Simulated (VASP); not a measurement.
Input of a VASP 6.6.1 run:

File INCAR:

```
SYSTEM = LiHClF
  PREC = Accurate
  ENCUT = 650
  EDIFF = 1E-6
  ISMEAR = -1
  SIGMA = 0.02
  LREAL = .False.
  LASPH = .True.
  NELM = 120
  ALGO = Normal
  ISIF = 2
  LWAVE = .False.
  LCHARG = .True.
  GGA = PE
  IVDW = 12
  LELF = .True.
  LVHAR = .True.
  NBANDS = 39
  GGA_COMPAT = .False.
```

The input KPOINTS:

```
regular mesh
0
Gamma
  1 1 1
  0 0 0
```

The input POSCAR:

```
LiHClF
1.0
    5.9240420000      0.0000000000      0.0000000000
    0.0000000000      5.9240420000      0.0000000000
    0.0000000000      0.0000000000      5.9240420000
Li F Cl H
3 3 3 3
Direct
    0.5436490828      0.1190909855     -0.0254218319
    0.6664031079      0.4518367696      0.6429731592
    0.9663672202     -0.0638584264      0.7659635094
    0.2131821483      0.1094522963     -0.0989358279
    0.8096667782      0.6673315280      0.8797371794
    0.7001131997      0.1223488962      0.7257038353
    0.6984758042      0.3808548285      0.2378274833
    0.9622484108      0.8866243690      0.3622526647
    0.3085055778      0.5119815153      0.6762950026
    0.8035223248      0.5642600103      0.0111241615
    0.8482215352      1.0839052120      0.3740858016
    0.2227533161      0.2531717365      0.8127052442
```

Potentials or basis: VASP PAW PBE potentials, release 64 (Li_sv, F, Cl, H).

Run with:

```sh
$ cat potpaw_PBE.64/Li_sv/POTCAR potpaw_PBE.64/F/POTCAR potpaw_PBE.64/Cl/POTCAR potpaw_PBE.64/H/POTCAR > POTCAR
$ mpirun -np 1 vasp_gam > vasp.out
```

**Question.** Estimate the largest force.

**Answer.** 1.342 eV/Å.

**Question.** Predict the dispersion energy per atom.

**Answer.** -0.086 eV.

**Question.** Estimate the pressure.

**Answer.** -0.4 GPa.

Stress tensor (GPa, compression positive):
```
 0.22  0.08 -0.62
 0.08 -1.66 -0.26
-0.62 -0.26  0.27
```

Caveat: the k points lie up to 1.06 Å⁻¹ apart, too coarse for converged energies, forces and pressures.

The PBE+D3(BJ) single point behind this (12 atoms in its input) took 32 s (wall time) on one MPI rank of Intel Xeon 8481C. The host was shared with other jobs, which can slow a run.
